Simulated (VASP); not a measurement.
# La4ScGa3O12 (a cell with a defect) in VASP: single point with PBEsol

Aim: the single point of La4ScGa3O12 (a cell with a defect) with PBEsol.

Program: VASP 6.6.1. These are calculated values, not measurements. Logs are shortened: lines on timing, memory, paths and dates and some standing lists are left out, and cuts for length are marked.

## Step 1: The cell of the first run

The cell holds a defect, 40 atoms: a = 7.729 Å, b = 7.729 Å, c = 7.729 Å, α = 90.00°, β = 90.00°, γ = 90.00°.

## Step 2: Single point, PBEsol

File INCAR:

```
PREC     = Accurate       # precision mode
ENCUT    = 520            # plane-wave cutoff, eV
EDIFF    = 1E-6           # SCF threshold, eV
ISMEAR   = -1             # smearing method
SIGMA    = 0.05           # smearing width, eV
LREAL    = Auto         
LASPH    = True           # aspherical terms in the spheres
NELM     = 200            # most SCF steps
ALGO     = Normal         # electronic algorithm
ISIF     = 2              # what is computed and relaxed
LWAVE    = False          # write WAVECAR
LCHARG   = False          # write CHGCAR
GGA      = PS             # functional
ISYM     = -1           
NBANDS   = 192            # bands
GGA_COMPAT= False        
LMAXMIX  = 6              # l up to which the mixer works
```

File KPOINTS:

```
explicit points
1
Reciprocal
  0.25000000   0.25000000   0.25000000 1
```

File POSCAR:

```
La4ScGa3O12
1.0
    7.7293080000      0.0000000000      0.0000000000
    0.0000000000      7.7293080000      0.0000000000
    0.0000000000      0.0000000000      7.7293080000
La Sc Ga O
8 2 6 24
Direct
    0.9821700000      0.0047540000      0.9893210000
    0.9872410000      0.0006240000      0.4815370000
    0.0178610000      0.5035280000      0.0099180000
    0.0130930000      0.4998360000      0.5177640000
    0.4872590000      0.0005180000      0.9810440000
    0.4824980000      0.9968400000      0.4888870000
    0.5131230000      0.4997290000      0.0172190000
    0.5182160000      0.4955940000      0.5094670000
    0.2501780000      0.2501820000      0.2494000000
    0.7501940000      0.7501930000      0.7493930000
    0.2501790000      0.2501750000      0.7494020000
    0.2501890000      0.7501750000      0.2494060000
    0.2501900000      0.7501750000      0.7493960000
    0.7501780000      0.2501800000      0.2493840000
    0.7501840000      0.2501850000      0.7493920000
    0.7501780000      0.7501870000      0.2493900000
    0.2799110000      0.2908420000      0.9933290000
    0.2204500000      0.2095230000      0.5054740000
    0.2852750000      0.7082730000      0.9997070000
    0.2150910000      0.7920790000      0.4990940000
    0.7200040000      0.2077010000      0.9986750000
    0.7803630000      0.2926500000      0.5001090000
    0.7153400000      0.7892700000      0.0057160000
    0.7850480000      0.7111200000      0.4930700000
    0.9931300000      0.2106820000      0.2224970000
    0.0007450000      0.2934630000      0.7804480000
    0.0000200000      0.7932670000      0.2132880000
    0.0070700000      0.7100880000      0.7805970000
    0.5072310000      0.2896900000      0.2762750000
    0.4996290000      0.2069030000      0.7183560000
    0.5003580000      0.7070780000      0.2854770000
    0.4933100000      0.7902690000      0.7182080000
    0.2940590000      0.9933940000      0.2189040000
    0.2173270000      0.0000790000      0.7959780000
    0.2062980000      0.5069630000      0.2799140000
    0.2830560000      0.5002750000      0.7028380000
    0.7177770000      0.9997480000      0.2952280000
    0.7931380000      0.0065730000      0.7183000000
    0.7825900000      0.5006210000      0.2035660000
    0.7072610000      0.4938040000      0.7804860000
```

Potentials or basis: VASP PAW PBE potentials, release 64 (La, Sc_sv, Ga_d, O).

The run is started by

```
$ cat potpaw_PBE.64/La/POTCAR potpaw_PBE.64/Sc_sv/POTCAR potpaw_PBE.64/Ga_d/POTCAR potpaw_PBE.64/O/POTCAR > POTCAR
$ mpirun -np 1 vasp_std > vasp.out
```

OUTCAR:

```text
PREC = Accurate
   ENCUT = 520
   EDIFF = 1E-6
   ISMEAR = -1
   LREAL = Auto
   LASPH = True
   NELM = 200
   ISIF = 2
   GGA = PS
   ISYM = -1

 ion  position               nearest neighbor table
   1  0.982  0.005  0.989-  34 2.35  27 2.38  25 2.41  38 2.55  21 2.56  23 2.65  26 2.76  28 2.80
                            15 3.20  10 3.24  14 3.29   9 3.45
   2  0.987  0.001  0.482-  38 2.37  20 2.39  18 2.43  37 2.53  25 2.58  27 2.62  24 2.73  22 2.77
                            14 3.21  16 3.21   9 3.33  10 3.37
   3  0.018  0.504  0.010-  39 2.36  28 2.39  26 2.41  35 2.55  19 2.60  17 2.61  27 2.74  25 2.80
                            12 3.21   9 3.24  10 3.46
   4  0.013  0.500  0.518-  35 2.37  24 2.41  22 2.41  36 2.53  26 2.58  28 2.60  20 2.75  18 2.76
                            11 3.21  13 3.21  10 3.33   9 3.37
   5  0.487  0.001  0.981-  33 2.37  23 2.41  21 2.41  34 2.53  30 2.58  32 2.60  19 2.75  17 2.76
                            11 3.21  13 3.21  10 3.33   9 3.37
   6  0.482  0.997  0.489-  37 2.36  32 2.39  30 2.41  33 2.54  20 2.60  18 2.61  31 2.74  29 2.80
                            12 3.21   9 3.24  10 3.46
   7  0.513  0.500  0.017-  40 2.37  19 2.39  17 2.43  39 2.53  29 2.58  31 2.62  23 2.73  21 2.77
                            14 3.21  16 3.21   9 3.33  10 3.38
   8  0.518  0.496  0.509-  36 2.35  31 2.39  29 2.41  40 2.55  22 2.56  24 2.65  30 2.76  32 2.80
                            15 3.20  10 3.24  14 3.29   9 3.45
   9  0.250  0.250  0.249-  17 2.02  18 2.02  25 2.02  29 2.02  35 2.03  33 2.03   3 3.24   6 3.24
                             2 3.33   7 3.33   5 3.37   4 3.37   1 3.45   8 3.45
  10  0.750  0.750  0.749-  24 2.02  23 2.02  38 2.02  40 2.02  28 2.02  32 2.02   1 3.24   8 3.24
                             4 3.33   5 3.33   2 3.37   7 3.38   6 3.46   3 3.46
  11  0.250  0.250  0.749-  18 1.93  17 1.93  26 1.97  30 1.97  34 1.98  36 1.98   5 3.21   4 3.21

  12  0.250  0.750  0.249-  35 1.92  33 1.92  20 1.98  19 1.98  31 1.98  27 1.98   6 3.21   3 3.21

  13  0.250  0.750  0.749-  32 1.92  28 1.92  20 1.98  19 1.98  36 1.98  34 1.98   5 3.21   4 3.21

  14  0.750  0.250  0.249-  29 1.91  25 1.91  21 1.98  22 1.98  37 1.98  39 1.98   7 3.21   2 3.21
                             8 3.29   1 3.29
  15  0.750  0.250  0.749-  38 1.93  40 1.93  22 1.97  21 1.97  30 1.98  26 1.98   8 3.20   1 3.20

  16  0.750  0.750  0.249-  23 1.93  24 1.93  37 1.98  39 1.98  31 1.98  27 1.98   2 3.21   7 3.21

  17  0.280  0.291  0.993-  11 1.93   9 2.02   7 2.43   3 2.61   5 2.76
  18  0.220  0.210  0.505-  11 1.93   9 2.02   2 2.43   6 2.61   4 2.76
  19  0.285  0.708  1.000-  12 1.98  13 1.98   7 2.39   3 2.60   5 2.75
  20  0.215  0.792  0.499-  12 1.98  13 1.98   2 2.39   6 2.60   4 2.75
  21  0.720  0.208  0.999-  15 1.97  14 1.98   5 2.41   1 2.56   7 2.77
  22  0.780  0.293  0.500-  15 1.97  14 1.98   4 2.41   8 2.56   2 2.77
[... 8 lines left out ...]
  31  0.500  0.707  0.285-  16 1.98  12 1.98   8 2.39   7 2.62   6 2.74
  32  0.493  0.790  0.718-  13 1.92  10 2.02   6 2.39   5 2.60   8 2.80
  33  0.294  0.993  0.219-  12 1.92   9 2.03   5 2.37   6 2.54
  34  0.217  0.000  0.796-  13 1.98  11 1.98   1 2.35   5 2.53
  35  0.206  0.507  0.280-  12 1.92   9 2.03   4 2.37   3 2.55
  36  0.283  0.500  0.703-  13 1.98  11 1.98   8 2.35   4 2.53
[... 153 lines left out ...]
   IALGO  =     38    algorithm
   IMIX   =      4    mixing-type and parameters
     AMIX     =   0.40;   BMIX     =  1.00
     AMIX_MAG =   1.60;   BMIX_MAG =  1.00
  volume/ion in A,a.u.               =      11.54        77.90
  Fermi-wavevector in a.u.,A,eV,Ry     =   1.466606  2.771484 29.265239  2.150934
  Thomas-Fermi vector in A             =   2.582324
   LORBIT       =      0    0 simple, 1 ext, 2 COOP (PROOUT), +10 PAW based schemes
   GGA     = PS    functional components
   LHFCALC =     F    Hartree Fock is set to
   AEXX    =    0.0000 exact exchange contribution
   IVDW    =     0    specifies the selected vdW correction
   LEPSILON=     F    determine dielectric tensor
   LRPA    =     F    only Hartree local field effects (RPA)
 non-spin polarized calculation
  energy-cutoff  :      520.00
  volume of cell :      461.77
 maximum number of plane-waves:     12452
 NGX is ok and might be reduce to    60

 number of electron     332.0000007 magnetization

 Free energy of the ion-electron system (eV)
  ---------------------------------------------------
  ext. energy  EPLUGINS =         0.00000000
  ---------------------------------------------------
  free energy    TOTEN  =      -319.58401918 eV

  energy without entropy =     -319.58401918  energy(sigma->0) =     -319.58401918

 E-fermi :   7.8282     XC(G=0): -12.1465

 val. band max:        6.6168112092   @ k =   0.2500   0.2500   0.2500
 cond. band min:      11.4117607546   @ k =   0.2500   0.2500   0.2500
 fundamental gap:      4.7949495455
 Fermi energy:         7.8282340979

 k-point     1 :       0.2500    0.2500    0.2500
  band No.  band energies     occupation
      1     -39.5460      2.00000
      2     -39.5419      2.00000
      3     -23.0479      2.00000
      4     -22.9950      2.00000
      5     -22.9902      2.00000
      6     -22.9881      2.00000
[... 170 lines left out ...]
    177      11.8223      0.00000
    178      11.8406      0.00000
 [bands above 178 left out]

------------------------ aborting loop because EDIFF is reached ----------------------------------------

  FORCE on cell =-STRESS in cart. coord.  units (eV):
  Direction    XX          YY          ZZ          XY          YZ          ZX
  --------------------------------------------------------------------------------------
  -------------------------------------------------------------------------------------
  Total       26.2168271     25.0922688     26.5638144     -1.9223223     -2.1633563     -1.9605416
  in kB       90.9638580     87.0620067     92.1677910     -6.6698329     -7.5061424     -6.8024414
  external PRESSURE =      90.0645519 kB  Pullay stress =       0.0000000 kB

 VOLUME and BASIS-vectors are now :
 -----------------------------------------------------------------------------
  energy-cutoff  :      520.00
  volume of cell :      461.77
      direct lattice vectors                 reciprocal lattice vectors
     7.729308000  0.000000000  0.000000000     0.129377688  0.000000000  0.000000000
     0.000000000  7.729308000  0.000000000     0.000000000  0.129377688  0.000000000
     0.000000000  0.000000000  7.729308000     0.000000000  0.000000000  0.129377688

 POSITION                                       TOTAL-FORCE (eV/Angst)
 -----------------------------------------------------------------------------------
      7.59149      0.03675      7.64677        -0.004989     -0.022890     -0.003348
      7.63069      0.00482      3.72195         0.001401     -0.011646      0.000216
      0.13805      3.89192      0.07666         0.004578     -0.002016     -0.005427
      0.10120      3.86339      4.00196         0.004597      0.003166      0.000281
      3.76617      0.00400      7.58279        -0.003370     -0.003451      0.000854
      3.72938      7.70488      3.77876        -0.004575      0.001224      0.006081
[... 32 lines left out ...]
      6.04888      3.86945      1.57342         0.013070     -0.023847     -0.010163
      5.46664      3.81676      6.03262        -0.020623     -0.053086      0.022096
 -----------------------------------------------------------------------------------
    total drift:                                0.013731      0.009797     -0.025332

  FREE ENERGIE OF THE ION-ELECTRON SYSTEM (eV)
  ---------------------------------------------------
  free  energy   TOTEN  =      -319.5840191769 eV

  energy  without entropy=     -319.5840191768  energy(sigma->0) =     -319.58401918
```

Run time: 10 min. Hardware: 1 thread of Intel Xeon Platinum 8259CL at 2.50GHz (Skylake/Cascade Lake), shared host; peak memory 0.55 GiB.

Results:

- Free energy: -319.5840 eV
- Pressure: 9.0 GPa
- Largest force: 0.061 eV/Å
- Band gap on the k mesh: 4.79 eV

Forces in eV/Å, atoms in the order of the input:
```
La  -0.005 -0.023 -0.003
La   0.001 -0.012  0.000
La   0.005 -0.002 -0.005
La   0.005  0.003  0.000
La  -0.003 -0.003  0.001
La  -0.005  0.001  0.006
La  -0.002  0.012  0.001
La   0.003  0.024  0.004
Sc   0.001  0.001 -0.002
Sc   0.001  0.001 -0.002
Ga   0.001  0.002 -0.004
Ga   0.001  0.001 -0.004
Ga   0.001  0.001 -0.003
Ga   0.002  0.001 -0.003
Ga   0.002  0.000 -0.003
Ga   0.002  0.000 -0.004
O    0.027  0.016 -0.047
O   -0.027 -0.018  0.046
O    0.012 -0.022 -0.005
O   -0.011  0.023  0.008
O   -0.017 -0.011  0.016
O    0.020  0.011 -0.014
O   -0.020  0.015  0.047
O    0.018 -0.015 -0.049
O   -0.046 -0.024 -0.012
O   -0.006  0.005  0.015
O   -0.008  0.015 -0.001
O    0.049 -0.022  0.018
O    0.046  0.023  0.012
O    0.003 -0.007 -0.012
O    0.006 -0.016  0.004
O   -0.049  0.024 -0.014
O    0.021 -0.031 -0.018
O   -0.018  0.002  0.014
O   -0.021  0.029  0.023
O    0.017 -0.004 -0.016
O   -0.016  0.021  0.010
O    0.018  0.052 -0.018
O    0.013 -0.024 -0.010
O   -0.021 -0.053  0.022
```

Caveat: the PAW data sets were made with another functional, which shifts forces and pressure a little; spin-orbit coupling is left out, which moves the levels of the heavy elements.
